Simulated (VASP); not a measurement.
# Ta (P-1) in VASP: a series of runs, part 2 of 2

VASP 6.6.1.

## 3. Single point, r2SCAN, non-collinear spin, zero start, spin-orbit coupling

Input file POSCAR:

```
Ta
1.0
   -1.7138403400      1.6638007000      1.6059510000
    1.6932035700     -1.6823021200      1.6038156500
    1.6862236500      1.6546854300     -1.6244524300
Ta
1
Direct
    0.0000000000      0.0000000000      0.0000000000
```

Input file INCAR.step1:

```
SYSTEM = Ta
  PREC = Accurate
  ENCUT = 520
  ISMEAR = -1
  SIGMA = 0.05
  LREAL = .FALSE.
  LASPH = .TRUE.
  NELM = 150
  MAGMOM = 0 0 0
  LSORBIT = .TRUE.
  GGA_COMPAT = .FALSE.
  LMAXMIX = 4
  NBANDS = 22
  GGA = PE
  ALGO = Normal
  EDIFF = 1E-4
  LWAVE = .TRUE.
  LCHARG = .FALSE.
  KPAR = 4
```

Input file INCAR.step2:

```
SYSTEM = Ta
  PREC = Accurate
  ENCUT = 520
  EDIFF = 1E-6
  ISMEAR = -1
  SIGMA = 0.05
  LREAL = .FALSE.
  LASPH = .TRUE.
  NELM = 150
  ALGO = Normal
  ISIF = 2
  LWAVE = .FALSE.
  LCHARG = .TRUE.
  MAGMOM = 0 0 0
  LORBIT = 11
  LSORBIT = .TRUE.
  GGA_COMPAT = .FALSE.
  LORBMOM = .TRUE.
  LMAXMIX = 4
  METAGGA = R2SCAN
  LMIXTAU = .TRUE.
  LVHAR = .TRUE.
  NBANDS = 22
  ISTART = 1
  KPAR = 4
```

Input file KPOINTS:

```
Automatic mesh
0
G
  11 11 11
  0 0 0
```

Potentials or basis: VASP PAW PBE potentials, release 64 (Ta_pv).

Started as:

```bash
> cat potpaw_PBE.64/Ta_pv/POTCAR > POTCAR
> cp INCAR.step1 INCAR
> mpirun -np 4 vasp_ncl > vasp.out
> cp INCAR.step2 INCAR
> mpirun -np 4 vasp_ncl > vasp.out
```

OUTCAR:

```text
SYSTEM = Ta
   PREC = Accurate
   ENCUT = 520
   EDIFF = 1E-6
   ISMEAR = -1
   LREAL = .FALSE.
   LASPH = .TRUE.
   NELM = 150
   ISIF = 2
   LORBIT = 11
   LSORBIT = .TRUE.
   METAGGA = R2SCAN
   ISTART = 1

 ion  position               nearest neighbor table
   1  0.000  0.000  0.000-

  LATTYP: Found a triclinic cell.
 ALAT       =     7.5788318559
 B/A-ratio  =     0.6300958834
 C/A-ratio  =     0.3723719488
 COS(alpha) =     0.0145807528
 COS(beta)  =     0.2687105150
 COS(gamma) =     0.9507840636

  Lattice vectors:

 A1 = (  -6.7864711300,   3.3737195100,   0.0227721300)
 A2 = (  -3.4070439100,   3.3461028200,   0.0021353500)
 A3 = (  -1.6655868800,  -1.6361840100,  -1.5853142200)

Analysis of symmetry for initial positions (statically):
=====================================================================
 Subroutine PRICEL returns:
 Original cell was already a primitive cell.

 Routine SETGRP: Setting up the symmetry group for a
 triclinic supercell.

 Subroutine GETGRP returns: Found  2 space group operations
 (whereof  2 operations were pure point group operations)
 out of a pool of  2 trial point group operations.

The static configuration has the point symmetry S_2 .

Analysis of symmetry for dynamics (positions and initial velocities):
[... 811 lines left out ...]
  ---------------------------------------------------
  free  energy   TOTEN  =       -49.2584760836 eV

  energy  without entropy=      -49.2483580615  energy(sigma->0) =      -49.25341707

 orbital moment (x)

 # of ion     p       d       tot
 ----------------------------------------
  1        -0.000   0.000   0.000
 ----------------------------------------
           -0.000   0.000   0.000

 orbital moment (y)

 # of ion     p       d       tot
 ----------------------------------------
  1         0.000  -0.000  -0.000
 ----------------------------------------
            0.000  -0.000  -0.000

 orbital moment (z)

 # of ion     p       d       tot
 ----------------------------------------
  1         0.000  -0.000  -0.000
 ----------------------------------------
            0.000  -0.000  -0.000

 Spin-Orbit-Coupling matrix elements

 Ion:    1  E_soc:     -1.3550603
 l=   1
     0.0000000    -0.2055258    -0.2054080
    -0.2055258     0.0000000    -0.2055177
    -0.2054080    -0.2055177     0.0000000
 l=   2
     0.0000000    -0.0051374     0.0000000    -0.0052330    -0.0153552
    -0.0051374     0.0000000    -0.0114321    -0.0049902    -0.0037261
     0.0000000    -0.0114321     0.0000000    -0.0115097     0.0000000
    -0.0052330    -0.0049902    -0.0115097     0.0000000    -0.0036950
    -0.0153552    -0.0037261     0.0000000    -0.0036950     0.0000000
 l=   3
     0.0000000     0.0000000     0.0000000     0.0000000     0.0000000     0.0000000     0.0000000
     0.0000000     0.0000000     0.0000000     0.0000000     0.0000000     0.0000000     0.0000000
     0.0000000     0.0000000     0.0000000     0.0000000     0.0000000     0.0000000     0.0000000
     0.0000000     0.0000000     0.0000000     0.0000000     0.0000000     0.0000000     0.0000000
     0.0000000     0.0000000     0.0000000     0.0000000     0.0000000     0.0000000     0.0000000
     0.0000000     0.0000000     0.0000000     0.0000000     0.0000000     0.0000000     0.0000000
     0.0000000     0.0000000     0.0000000     0.0000000     0.0000000     0.0000000     0.0000000

 total charge

# of ion       s       p       d       tot
------------------------------------------
    1        0.382   6.177   2.402   8.961

 magnetization (x)

# of ion       s       p       d       tot
------------------------------------------
    1        0.000  -0.000  -0.000  -0.000

 magnetization (y)

# of ion       s       p       d       tot
------------------------------------------
    1        0.000   0.000   0.000   0.000

 magnetization (z)

# of ion       s       p       d       tot
------------------------------------------
    1        0.000   0.000   0.000   0.000
```

OUTCAR.step1:

```text
SYSTEM = Ta
   PREC = Accurate
   ENCUT = 520
   ISMEAR = -1
   LREAL = .FALSE.
   LASPH = .TRUE.
[... 866 lines left out ...]
     0.0000000     0.0000000     0.0000000     0.0000000     0.0000000     0.0000000     0.0000000
     0.0000000     0.0000000     0.0000000     0.0000000     0.0000000     0.0000000     0.0000000
     0.0000000     0.0000000     0.0000000     0.0000000     0.0000000     0.0000000     0.0000000
     0.0000000     0.0000000     0.0000000     0.0000000     0.0000000     0.0000000     0.0000000
     0.0000000     0.0000000     0.0000000     0.0000000     0.0000000     0.0000000     0.0000000
     0.0000000     0.0000000     0.0000000     0.0000000     0.0000000     0.0000000     0.0000000

=======================================================================

 ========================================================
```

OSZICAR.step1:

```text
N       E                     dE             d eps       ncg     rms          rms(c)
DAV:   1     0.914058381955E+02    0.91406E+02   -0.59319E+03 29320   0.103E+03
DAV:   2    -0.102820223382E+02   -0.10169E+03   -0.98557E+02 33744   0.323E+02
DAV:   3    -0.129749080141E+02   -0.26929E+01   -0.26649E+01 36190   0.498E+01
DAV:   4    -0.129885449868E+02   -0.13637E-01   -0.13628E-01 33066   0.379E+00
DAV:   5    -0.129886445951E+02   -0.99608E-04   -0.99598E-04 35186   0.303E-01    0.135E+01
DAV:   6    -0.126295686239E+02    0.35908E+00   -0.30027E-01 34530   0.639E+00    0.658E+00
DAV:   7    -0.125224775892E+02    0.10709E+00   -0.25838E-01 34518   0.549E+00    0.121E+00
DAV:   8    -0.125225424420E+02   -0.64853E-04   -0.85122E-03 35936   0.549E-01    0.310E-01
DAV:   9    -0.125219057222E+02    0.63672E-03   -0.16846E-03 34820   0.489E-01    0.587E-02
DAV:  10    -0.125218761772E+02    0.29545E-04   -0.71385E-05 23036   0.104E-01
   1 F= -.12521876E+02 E0= -.12516783E+02  d E =-.101858E-01  mag=     0.0000    -0.0000     0.0000
```

It took 23 min on 4 MPI ranks of Oxide Virtual Turin-like, shared host; peak memory 0.47 GiB.

Results:

```yaml
Free_energy: -49.2585 eV
Pressure: 0.8 GPa
Net_moment: 0.00 μB per cell
Valence_electrons_inside_the_program's_atomic_spheres: Ta 8.96
```

Moments on the atoms (μB; x, y, z):
```
Ta  0.00 0.00 0.00
```

Caveat: the stress differs along the axes, from -1 to 4 GPa; the PAW data sets were made with another functional, which shifts forces and pressure a little.
